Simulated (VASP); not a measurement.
# HoNbSe3 (P6mm) in VASP: notebook

The runs below take HoNbSe3 through single point, relaxation of cell and atoms, with PBE.

Program: VASP 6.6.1. These are calculated values, not measurements. Logs are shortened: lines on timing, memory, paths and dates and some standing lists are left out, and cuts for length are marked.

**1. The cell of the first run**

It takes space group P6mm (No. 183, hexagonal). The conventional cell has a = 4.599 Å, b = 4.599 Å, c = 8.485 Å, α = 90.00°, β = 90.00°, γ = 120.00°. Ho (site symmetry 6mm) has 1 Se at 2.23 Å within 3.0 Å. Within 3.3 Å of Nb (site symmetry 6mm) lie 7 Se at 2.46 to 3.26 Å. Within 3.5 Å of Se (site symmetry 3m) lie 6 Se at 2.66 to 2.72 Å and 3 Nb at 3.26 Å. Se (site symmetry 6mm) has 1 Ho at 2.23 Å and 1 Nb at 2.46 Å and 6 Se at 2.72 Å within 3.0 Å.

The cell was built from a structure type or drawn by symmetry, and may not be a known phase.

**2. Single point, PBE**

File INCAR:

```
SYSTEM = HoNbSe3
PREC = Accurate ; ENCUT = 500
EDIFF = 1E-6 ; ISMEAR = 0
SIGMA = 0.1 ; LREAL = .FALSE.
LASPH = .TRUE. ; NELM = 200
ALGO = Normal ; ISIF = 2
LWAVE = .FALSE. ; LCHARG = .FALSE.
GGA = PE ; NBANDS = 28
GGA_COMPAT = .FALSE. ; LMAXMIX = 6
```

File KPOINTS:

```
Automatic mesh
0
G
  6 6 2
  0 0 0
```

File POSCAR:

```
HoNbSe3
1.0
    4.5986459900      0.0000000000      0.0000000000
   -2.2993229900      3.9825442500      0.0000000000
    0.0000000000      0.0000000000      8.4850717300
Ho Nb Se
1 1 3
Direct
    0.0000000000      0.0000000000      0.7246585800
    0.0000000000      0.0000000000      0.1713710200
    0.3333333300      0.6666666700      0.3942178500
    0.6666666700      0.3333333300      0.3942178500
    0.0000000000      0.0000000000      0.4613631400
```

Potentials or basis: VASP PAW PBE potentials, release 64 (Ho_3, Nb_sv, Se), 4f in core.

Run with:

```
cat potpaw_PBE.64/Ho_3/POTCAR potpaw_PBE.64/Nb_sv/POTCAR potpaw_PBE.64/Se/POTCAR > POTCAR
mpirun -np 1 vasp_std > vasp.out
```

OUTCAR:

```text
SYSTEM = HoNbSe3
   PREC = Accurate
   ENCUT = 500
   EDIFF = 1E-6
   ISMEAR = 0
   LREAL = .FALSE.
   LASPH = .TRUE.
   NELM = 200
   ISIF = 2
   GGA = PE

 ion  position               nearest neighbor table
   1  0.000  0.000  0.725-   5 2.23
   2  0.000  0.000  0.171-   5 2.46
   3  0.333  0.667  0.394-   4 2.66   4 2.66   4 2.66   5 2.72   5 2.72   5 2.72
   4  0.667  0.333  0.394-   3 2.66   3 2.66   3 2.66   5 2.72   5 2.72   5 2.72
   5  0.000  0.000  0.461-   1 2.23   2 2.46   3 2.72   4 2.72   3 2.72   4 2.72   4 2.72   3 2.72

  LATTYP: Found a hexagonal cell.
 ALAT       =     4.5986459900
 C/A-ratio  =     1.8451239231

  Lattice vectors:

 A1 = (   4.5986459900,   0.0000000000,   0.0000000000)
 A2 = (  -2.2993229900,   3.9825442500,   0.0000000000)
 A3 = (   0.0000000000,   0.0000000000,   8.4850717300)

Analysis of symmetry for initial positions (statically):
=====================================================================
 Subroutine PRICEL returns:
 Original cell was already a primitive cell.

 Routine SETGRP: Setting up the symmetry group for a
 hexagonal supercell.

 Subroutine GETGRP returns: Found 12 space group operations
 (whereof 12 operations were pure point group operations)
 out of a pool of 24 trial point group operations.

The static configuration has the point symmetry C_6v.

Analysis of symmetry for dynamics (positions and initial velocities):
=====================================================================
 Subroutine PRICEL returns:
 Original cell was already a primitive cell.

 Routine SETGRP: Setting up the symmetry group for a
 hexagonal supercell.

 Subroutine GETGRP returns: Found 12 space group operations
 (whereof 12 operations were pure point group operations)
 out of a pool of 24 trial point group operations.

The dynamic configuration has the point symmetry C_6v.

 Subroutine INISYM returns: Found 12 space group operations
 (whereof 12 operations are pure point group operations),
 and found     1 'primitive' translations

----------------------------------------------------------------------------------------

                                     Primitive cell

  volume of cell :     155.3982

  direct lattice vectors                    reciprocal lattice vectors
     4.598645990  0.000000000  0.000000000     0.217455312  0.125547883  0.000000000
    -2.299322990  3.982544250  0.000000000     0.000000000  0.251095766  0.000000000
     0.000000000  0.000000000  8.485071730     0.000000000  0.000000000  0.117854042

  length of vectors
     4.598645990  4.598645987  8.485071730     0.251095766  0.251095766  0.117854042

  position of ions in fractional coordinates (direct lattice)
     0.000000000  0.000000000  0.724658580
     0.000000000  0.000000000  0.171371020
     0.333333330  0.666666670  0.394217850
     0.666666670  0.333333330  0.394217850
     0.000000000  0.000000000  0.461363140

  ion indices of the primitive-cell ions
   primitive index   ion index
                 1           1
                 2           2
                 3           3
                 4           4
                 5           5

----------------------------------------------------------------------------------------

 KPOINTS: Automatic mesh

Automatic generation of k-mesh.
 Grid dimensions read from file:
 generate k-points for:    6    6    2

 Generating k-lattice:

  Cartesian coordinates                     Fractional coordinates (reciprocal lattice)
     0.036242552  0.020924647  0.000000000     0.166666667  0.000000000  0.000000000
     0.000000000  0.041849294  0.000000000     0.000000000  0.166666667  0.000000000
     0.000000000  0.000000000  0.058927021     0.000000000  0.000000000  0.500000000

  Length of vectors
     0.041849294  0.041849294  0.058927021

  Shift w.r.t. Gamma in fractional coordinates (k-lattice)
     0.000000000  0.000000000  0.000000000

 Subroutine IBZKPT returns following result:
 ===========================================

 Found     14 irreducible k-points:

 Following reciprocal coordinates:
            Coordinates               Weight
  0.000000  0.000000  0.000000      1.000000
  0.166667 -0.000000  0.000000      6.000000
  0.333333 -0.000000  0.000000      6.000000
  0.500000 -0.000000  0.000000      3.000000
  0.166667  0.166667  0.000000      6.000000
  0.333333  0.166667  0.000000     12.000000
  0.333333  0.333333  0.000000      2.000000
  0.000000  0.000000  0.500000      1.000000
  0.166667 -0.000000  0.500000      6.000000
  0.333333 -0.000000  0.500000      6.000000
  0.500000 -0.000000  0.500000      3.000000
  0.166667  0.166667  0.500000      6.000000
  0.333333  0.166667  0.500000     12.000000
  0.333333  0.333333  0.500000      2.000000
   k-points           NKPTS =     14   k-points in BZ     NKDIM =     14   number of bands    NBANDS=     28
   number of dos      NEDOS =    301   number of ions     NIONS =      5
   total plane-waves  NPLWV =  82944
   dimension x,y,z NGX =    36 NGY =   36 NGZ =   64
   dimension x,y,z NGXF=    72 NGYF=   72 NGZF=  128
   ions per type =               1   1   3
   NGX,Y,Z   is equivalent  to a cutoff of  13.01, 13.01, 12.54 a.u.
   NGXF,Y,Z  is equivalent  to a cutoff of  26.03, 26.03, 25.08 a.u.
 SYSTEM =  HoNbSe3
   PREC   = accura    normal or accurate (medium, high low for compatibility)
   ISTART =      0    job   : 0-new  1-cont  2-samecut
   ICHARG =      2    charge: 1-file 2-atom 10-const
   ISPIN  =      1    spin polarized calculation?
   LNONCOLLINEAR =      F non collinear calculations
   LSORBIT =      F    spin-orbit coupling
   LASPH  =      T    aspherical Exc in radial PAW
   ENCUT  =  500.0 eV  36.75 Ry    6.06 a.u.   8.38  8.38 15.47*2*pi/ulx,y,z
   NELM   =    200;   NELMIN=  2; NELMDL= -5     # of ELM steps
   EDIFF  = 0.1E-05   stopping-criterion for ELM
   LREAL  =      F    real-space projection
   EDIFFG = 0.1E-04   stopping-criterion for IOM
   NSW    =      0    number of steps for IOM
   IBRION =     -1    ionic relax: 0-MD 1-quasi-New 2-CG
   NFREE  =      0    steps in history (QN), initial steepest desc. (CG)
   ISIF   =      2    stress and relaxation
   ISYM   =      2    0-nonsym 1-usesym 2-fastsym
   POTIM  = 0.5000    time-step for ionic-motion
   TEBEG  =    0.0;   TEEND  =   0.0 temperature during run
   PSTRESS=    0.0 pullay stress
   NELECT =      40.0000    total number of electrons
   NUPDOWN=      -1.0000    fix difference up-down
   EMIN   =  10.00;   EMAX   =-10.00  energy-range for DOS
   EFERMI =   0.00;   METHOD = LEGACY
   ISMEAR =     0;   SIGMA  =   0.10  broadening in eV -4-tet -1-fermi 0-gaus
   EFERMI_NEDOS =   21; number of points for ismear=-14 and -15
   IALGO  =     38    algorithm
   IMIX   =      4    mixing-type and parameters
     AMIX     =   0.40;   BMIX     =  1.00
     AMIX_MAG =   1.60;   BMIX_MAG =  1.00
  volume/ion in A,a.u.               =      31.08       209.74
  Fermi-wavevector in a.u.,A,eV,Ry     =   1.041389  1.967939 14.755383  1.084490
  Thomas-Fermi vector in A             =   2.176007
   LORBIT       =      0    0 simple, 1 ext, 2 COOP (PROOUT), +10 PAW based schemes
   GGA     = PE    functional components
   LHFCALC =     F    Hartree Fock is set to
   AEXX    =    0.0000 exact exchange contribution
   IVDW    =     0    specifies the selected vdW correction
   LEPSILON=     F    determine dielectric tensor
   LRPA    =     F    only Hartree local field effects (RPA)
 non-spin polarized calculation
 Gauss-broadening in eV      SIGMA  =   0.10
  energy-cutoff  :      500.00
  volume of cell :      155.40
 maximum number of plane-waves:      3973
 NGX is ok and might be reduce to    36
   NGX = 17   NGY = 17   NGZ = 31

 number of electron      40.0000004 magnetization

 Free energy of the ion-electron system (eV)
  ---------------------------------------------------
  ext. energy  EPLUGINS =         0.00000000
  ---------------------------------------------------
  free energy    TOTEN  =       -17.51967771 eV

  energy without entropy =      -17.47107047  energy(sigma->0) =      -17.49537409

 E-fermi :   3.6953     XC(G=0):  -8.7787

 val. band max:        3.6902777751   @ k =   0.3333   0.3333   0.0000
 cond. band min:       3.7056489761   @ k =   0.5000  -0.0000   0.0000
 fundamental gap:      0.0153712010
 Fermi energy:         3.6952783970

 k-point     1 :       0.0000    0.0000    0.0000
  band No.  band energies     occupation
      1     -52.0231      2.00000
      2     -28.1318      2.00000
      3     -28.1318      2.00000
      4     -28.0008      2.00000
      5     -21.6928      2.00000
      6     -21.3446      2.00000
[... 20 lines left out ...]
     27       5.2359      0.00000
     28       5.2359      0.00000

 k-point     2 :       0.1667   -0.0000    0.0000
  band No.  band energies     occupation
      1     -52.0231      2.00000
      2     -28.1335      2.00000
      3     -28.1322      2.00000
      4     -28.0004      2.00000
      5     -21.6913      2.00000
      6     -21.3507      2.00000
[... 20 lines left out ...]
     27       5.1582      0.00000
     28       5.3846      0.00000

 k-point     3 :       0.3333   -0.0000    0.0000
  band No.  band energies     occupation
      1     -52.0230      2.00000
      2     -28.1370      2.00000
      3     -28.1331      2.00000
      4     -27.9996      2.00000
      5     -21.6884      2.00000
      6     -21.3629      2.00000
[... 20 lines left out ...]
     27       5.6350      0.00000
     28       5.9060      0.00000

 k-point     4 :       0.5000   -0.0000    0.0000
  band No.  band energies     occupation
      1     -52.0229      2.00000
      2     -28.1387      2.00000
      3     -28.1335      2.00000
      4     -27.9993      2.00000
      5     -21.6870      2.00000
      6     -21.3690      2.00000
[... 20 lines left out ...]
     27       5.1528      0.00000
     28       6.2341      0.00000

 k-point     5 :       0.1667    0.1667    0.0000
  band No.  band energies     occupation
      1     -52.0230      2.00000
      2     -28.1358      2.00000
      3     -28.1332      2.00000
      4     -27.9998      2.00000
      5     -21.6891      2.00000
      6     -21.3588      2.00000
[... 20 lines left out ...]
     27       5.5100      0.00000
     28       5.8151      0.00000

 k-point     6 :       0.3333    0.1667    0.0000
  band No.  band energies     occupation
      1     -52.0229      2.00000
      2     -28.1379      2.00000
      3     -28.1344      2.00000
      4     -27.9993      2.00000
      5     -21.6870      2.00000
      6     -21.3660      2.00000
[... 20 lines left out ...]
     27       5.3866      0.00000
     28       5.7838      0.00000

 k-point     7 :       0.3333    0.3333    0.0000
  band No.  band energies     occupation
      1     -52.0229      2.00000
      2     -28.1367      2.00000
      3     -28.1367      2.00000
      4     -27.9991      2.00000
      5     -21.6863      2.00000
      6     -21.3619      2.00000
[... 20 lines left out ...]
     27       5.5314      0.00000
     28       6.0501      0.00000

 k-point     8 :       0.0000    0.0000    0.5000
  band No.  band energies     occupation
      1     -52.0231      2.00000
      2     -28.1318      2.00000
      3     -28.1318      2.00000
      4     -28.0007      2.00000
      5     -21.6935      2.00000
      6     -21.3446      2.00000
[... 20 lines left out ...]
     27       5.7729      0.00000
     28       5.7730      0.00000

 k-point     9 :       0.1667   -0.0000    0.5000
  band No.  band energies     occupation
      1     -52.0231      2.00000
      2     -28.1335      2.00000
      3     -28.1322      2.00000
      4     -28.0003      2.00000
      5     -21.6920      2.00000
      6     -21.3508      2.00000
[... 20 lines left out ...]
     27       5.7352      0.00000
     28       5.7698      0.00000

 k-point    10 :       0.3333   -0.0000    0.5000
  band No.  band energies     occupation
      1     -52.0230      2.00000
      2     -28.1370      2.00000
      3     -28.1331      2.00000
      4     -27.9996      2.00000
      5     -21.6891      2.00000
      6     -21.3629      2.00000
[... 20 lines left out ...]
     27       5.6375      0.00000
     28       6.1091      0.00000

 k-point    11 :       0.5000   -0.0000    0.5000
  band No.  band energies     occupation
      1     -52.0229      2.00000
      2     -28.1387      2.00000
      3     -28.1335      2.00000
      4     -27.9992      2.00000
      5     -21.6876      2.00000
      6     -21.3690      2.00000
[... 20 lines left out ...]
     27       5.3173      0.00000
     28       6.3976      0.00000

 k-point    12 :       0.1667    0.1667    0.5000
  band No.  band energies     occupation
      1     -52.0230      2.00000
      2     -28.1358      2.00000
      3     -28.1332      2.00000
      4     -27.9998      2.00000
      5     -21.6898      2.00000
      6     -21.3588      2.00000
[... 20 lines left out ...]
     27       5.6808      0.00000
     28       5.8867      0.00000

 k-point    13 :       0.3333    0.1667    0.5000
  band No.  band energies     occupation
      1     -52.0229      2.00000
      2     -28.1379      2.00000
      3     -28.1344      2.00000
      4     -27.9992      2.00000
      5     -21.6876      2.00000
      6     -21.3660      2.00000
[... 20 lines left out ...]
     27       5.4953      0.00000
     28       6.1616      0.00000

 k-point    14 :       0.3333    0.3333    0.5000
  band No.  band energies     occupation
      1     -52.0229      2.00000
      2     -28.1367      2.00000
      3     -28.1367      2.00000
      4     -27.9990      2.00000
      5     -21.6869      2.00000
      6     -21.3619      2.00000
[... 20 lines left out ...]
     27       5.7391      0.00000
     28       6.0372      0.00000

------------------------ aborting loop because EDIFF is reached ----------------------------------------

  FORCE on cell =-STRESS in cart. coord.  units (eV):
  Direction    XX          YY          ZZ          XY          YZ          ZX
  --------------------------------------------------------------------------------------
  -------------------------------------------------------------------------------------
  Total        7.5819131      7.5819131      9.0772984      0.0000000      0.0000000      0.0000000
  in kB       78.1705695     78.1705695     93.5881987      0.0000001      0.0000000      0.0000000
  external PRESSURE =      83.3097792 kB  Pullay stress =       0.0000000 kB

 VOLUME and BASIS-vectors are now :
 -----------------------------------------------------------------------------
  energy-cutoff  :      500.00
  volume of cell :      155.40
      direct lattice vectors                 reciprocal lattice vectors
     4.598645990  0.000000000  0.000000000     0.217455312  0.125547883  0.000000000
    -2.299322990  3.982544250  0.000000000     0.000000000  0.251095766  0.000000000
     0.000000000  0.000000000  8.485071730     0.000000000  0.000000000  0.117854042

 POSITION                                       TOTAL-FORCE (eV/Angst)
 -----------------------------------------------------------------------------------
      0.00000      0.00000      6.14878         0.000000      0.000000      6.742730
      0.00000      0.00000      1.45410         0.000000      0.000000      1.256660
     -0.00000      2.65503      3.34497         0.000000      0.000000     -1.972586
      2.29932      1.32751      3.34497        -0.000000      0.000000     -1.972586
      0.00000      0.00000      3.91470         0.000000     -0.000000     -4.054219
 -----------------------------------------------------------------------------------
    total drift:                               -0.000000     -0.000000     -0.000545

  FREE ENERGIE OF THE ION-ELECTRON SYSTEM (eV)
  ---------------------------------------------------
  free  energy   TOTEN  =       -17.5196777086 eV

  energy  without entropy=      -17.4710704707  energy(sigma->0) =      -17.49537409
```

Run time: 48 s. Hardware: 1 thread of Intel Xeon 6975P-C (Granite Rapids), shared host; peak memory 0.29 GiB.

What came out:

| Property | Result |
| --- | --- |
| Free energy | -17.5197 eV |
| Pressure | 8.3 GPa |
| Largest force | 6.743 eV/Å |
| Band gap on the k mesh | zero (bands 20 and 21 overlap by 0.47 eV) |

Forces in eV/Å, atoms in the order of the input:
```
Ho   0.000  0.000  6.743
Nb   0.000  0.000  1.257
Se   0.000  0.000 -1.973
Se   0.000  0.000 -1.973
Se   0.000  0.000 -4.054
```

Stress tensor (GPa, compression positive):
```
7.82 0.00 0.00
0.00 7.82 0.00
0.00 0.00 9.36
```

Caveat: the k points lie up to 0.37 Å⁻¹ apart; spin-orbit coupling is left out, which moves the levels of the heavy elements; the 4f electrons are frozen in the core, so they carry no moment and show no levels; the run has no spin polarisation; forces of over 1 eV/Å act on the atoms, so gaps and moduli don't describe the material at rest.

**3. Single point, PBE, collinear spin, zero start**

This run uses another cell than the first one, of 29.90 Å³/atom.

File INCAR:

```
SYSTEM = HoNbSe3
ALGO = Normal
EDIFF = 1E-6
ENCUT = 500
GGA = PE
GGA_COMPAT = .FALSE.
ISIF = 2
ISMEAR = 0
ISPIN = 2
LASPH = .TRUE.
LCHARG = .FALSE.
LMAXMIX = 6
LORBIT = 11
LREAL = .FALSE.
LWAVE = .FALSE.
MAGMOM = 0 0 0 0 0
NBANDS = 32
NELM = 200
PREC = Accurate
SIGMA = 0.1
```

File KPOINTS:

```
k-points
0
G
  6 6 2
  0 0 0
```

File POSCAR:

```
HoNbSe3
1.0
    4.7193245941     -0.0000000030      0.0000000000
   -2.3596622945      4.0870549887      0.0000000000
    0.0000000000      0.0000000000      7.7516893104
Ho Nb Se
1 1 3
Direct
    0.0000000000      0.0000000000      0.9312045831
    0.0000000000      0.0000000000      0.2808547764
    0.3333333333      0.6666666667      0.1702478133
    0.6666666667      0.3333333333      0.1702478133
    0.0000000000      0.0000000000      0.5932734539
```

Potentials or basis: VASP PAW PBE potentials, release 64 (Ho_3, Nb_sv, Se), 4f in core.

Run with:

```
cat potpaw_PBE.64/Ho_3/POTCAR potpaw_PBE.64/Nb_sv/POTCAR potpaw_PBE.64/Se/POTCAR > POTCAR
mpirun -np 1 vasp_std > vasp.out
```

Run time: 72 s. Hardware: 1 thread of Intel Xeon 6975P-C (Granite Rapids), shared host; peak memory 0.37 GiB.

The run converged. Its results:

- Free energy: -26.6268 eV
- Pressure: 0.2 GPa
- Largest force: 0.080 eV/Å
- Band gap on the k mesh: zero (filled and empty bands overlap)
- Net moment: 0.00 μB per cell
- Valence electrons inside the program's atomic spheres: Ho 7.97; Nb 10.65; Se 3.82, 3.88 (each value once)

Forces on the atoms (eV/Å):
```
Ho   0.000  0.000 -0.080
Nb   0.000  0.000  0.059
Se   0.000  0.000  0.032
Se   0.000  0.000  0.032
Se   0.000  0.000 -0.042
```

Stress tensor (GPa, compression positive):
```
0.06 0.00 0.00
0.00 0.06 0.00
0.00 0.00 0.36
```

Levels at points of the mesh, in eV from the Fermi level:
Spin up:
| k point | band 17 | band 18 | band 19 | band 20 | band 21 | band 22 | band 23 | band 24 |
| --- | --- | --- | --- | --- | --- | --- | --- | --- |
| (0.00, 0.00, 0.00) | -1.78 | -1.78 | -1.19 | -0.70 | 0.50 | 0.53 | 0.53 | 1.59 |
| (0.50, 0.00, 0.00) | -2.45 | -1.98 | -0.93 | -0.51 | 0.39 | 0.64 | 0.79 | 1.85 |
| (0.00, 0.00, 0.50) | -2.01 | -2.01 | -1.20 | -0.40 | 0.50 | 0.50 | 1.39 | 1.39 |
| (0.50, 0.00, 0.50) | -2.29 | -1.97 | -1.22 | -0.14 | 0.10 | 0.43 | 0.80 | 2.02 |
Spin down:
```
           k point  band 18  band 19  band 20  band 21  band 22  band 23
(0.00, 0.00, 0.00)    -1.78    -1.19    -0.70     0.50     0.53     0.53
(0.50, 0.00, 0.00)    -1.98    -0.93    -0.51     0.39     0.64     0.79
(0.00, 0.00, 0.50)    -2.01    -1.20    -0.40     0.50     0.50     1.39
(0.50, 0.00, 0.50)    -1.97    -1.22    -0.14     0.10     0.43     0.80
```

Caveat: the k points lie up to 0.41 Å⁻¹ apart; the magnetic or orbital state may not be the lowest; spin-orbit coupling is left out, which moves the levels of the heavy elements; the 4f electrons are frozen in the core, so they carry no moment and show no levels. With open d or f shells a metallic result of PBE can be an artefact of self-interaction; +U or a hybrid may open a gap.

(Part 1 of 3 ends here.)
